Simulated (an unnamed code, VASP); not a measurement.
## Two plane-wave programs on Si15SnC16

The input INCAR:

```
SYSTEM = Si15SnC16
PREC = Accurate
ENCUT = 520
EDIFF = 1E-6
ISMEAR = -1
SIGMA = 0.01
LREAL = Auto
LASPH = .True.
NELM = 120
ALGO = Normal
ISIF = 2
LWAVE = .False.
LCHARG = .False.
GGA = PE
NBANDS = 91
GGA_COMPAT = .False.
```

KPOINTS

```
Automatic mesh
0
Gamma
  1 1 1
  0 0 0
```

The input POSCAR:

```
Si15SnC16
1.0
    6.1882622162      0.0000000581      0.0000000000
   -3.0941311584      5.3591922554      0.0000000000
    0.0000000000      0.0000000000     10.1293014705
Si Sn C
15 1 16
Direct
    0.3346671355      0.1650547664      0.9368445247
   -0.0025195012     -0.0069667508      0.6909233816
   -0.0032981102     -0.0027397341      0.1829997507
    0.3348554692      0.6659371220      0.9372765766
    0.1622385571      0.8319320901      0.4387175440
   -0.0008579736      0.5003900429      0.6910428357
   -0.0028935948      0.5018839900      0.1836317673
    0.8338119017      0.1652780270      0.9371302495
    0.6682944748      0.3381307469      0.4388264703
    0.5006281504     -0.0011849433      0.6873246187
    0.4982285656      0.0006162645      0.1880280118
    0.8347357884      0.6654531420      0.9372811359
    0.6654303491      0.8342958430      0.4378526823
    0.5059073754      0.5016666293      0.6911482420
    0.5014588433      0.5016126640      0.1830107001
    0.1686825220      0.3319168339      0.4374134360
    0.3349014677      0.1644561061      0.7499774061
    0.1639479195      0.3340141844      0.2312693120
   -0.0178013335     -0.0296900957      0.5072557743
   -0.0006958316     -0.0023763919     -0.0018085546
    0.3354629051      0.6650353692      0.7502868111
    0.1633420854      0.8343642156      0.2504424959
   -0.0114898962      0.5118621526      0.5079239296
   -0.0003634321      0.5006298827     -0.0013091608
    0.8344896753      0.1639312617      0.7502119577
    0.6649937151      0.3355872633      0.2505403393
    0.4991602205      0.0011269709      0.5004658614
    0.5002629898     -0.0003883463      0.0011333259
    0.8354455245      0.6640455274      0.7548088875
    0.6642507165      0.8340231948      0.2495109996
    0.5300802636      0.5182321118      0.5077669254
    0.5024774863      0.5001969963     -0.0018084764
```

Input for the unnamed code:

```yaml
crystal:
  checkpoint: "../q0.relax.run"
  host: checkpoint
basis:
  ecutwfc: 420
  xc_grid: 2
hamiltonian:
  xc: pbe
kpoints:
  mp_grid: { grid: [1, 1, 1] }
scf:
  occupations: { method: fermi_dirac, width: 0.01 }
  max_iter: 60
output:
  forces: true
  eigenvalues: true
  charged_corrections:
    epsilon: [7.02, 7.02, 7.32]
    static_epsilon: [10.34, 10.34, 11.03]
    defect_position: [0.166667, 0.333333, 0.437845]
checkpoint:
  read: "../q0.relax.run"
  write: "../q0.s2.run"
  compress: false
  write_wavefunctions: false
  write_every: 100000
```

Alike in both runs: task single point; functional PBE; k mesh 1 × 1 × 1; occupations fermi-dirac, width 0.01 eV; no spin polarisation.

|  | VASP | unnamed code |
| --- | --- | --- |
| version | VASP 6.6.1 | unnamed code |
| potentials or method | VASP PAW PBE potentials, release 64 (Si, Sn_d, C) | plane-wave PAW DFT |
| plane-wave cutoff (eV) | 520 | 420 |
| valence electrons in the cell | 138 | 138 |

VASP gave:

* gap on the k mesh at the Fermi level (eV): 1.74
* rms of the force components (eV/Å): 0.285

Q: What did the unnamed code give for the same quantities?

A: gap on the k mesh at the Fermi level (eV): 1.74; rms of the force components (eV/Å): 0.284.

The k mesh is coarse, so the values compare programs but aren't converged.

How long it took:

|  | unnamed code | VASP |
| --- | --- | --- |
| wall time | 19 s | not given |
| run on | 2 threads | 1 core |
| processor | AMD EPYC 7R13 (Zen 3) | Intel Xeon 8481C |
| GPUs | 1 NVIDIA H100 GPU | none |
| launch command | not recorded | `mpirun -np 1 vasp_gam > vasp.out` |

Each run was timed once on a host shared with other jobs, which can slow it. A run may also have computed things that aren't shown. The unnamed code was a development build. These times show the scale of the cost.
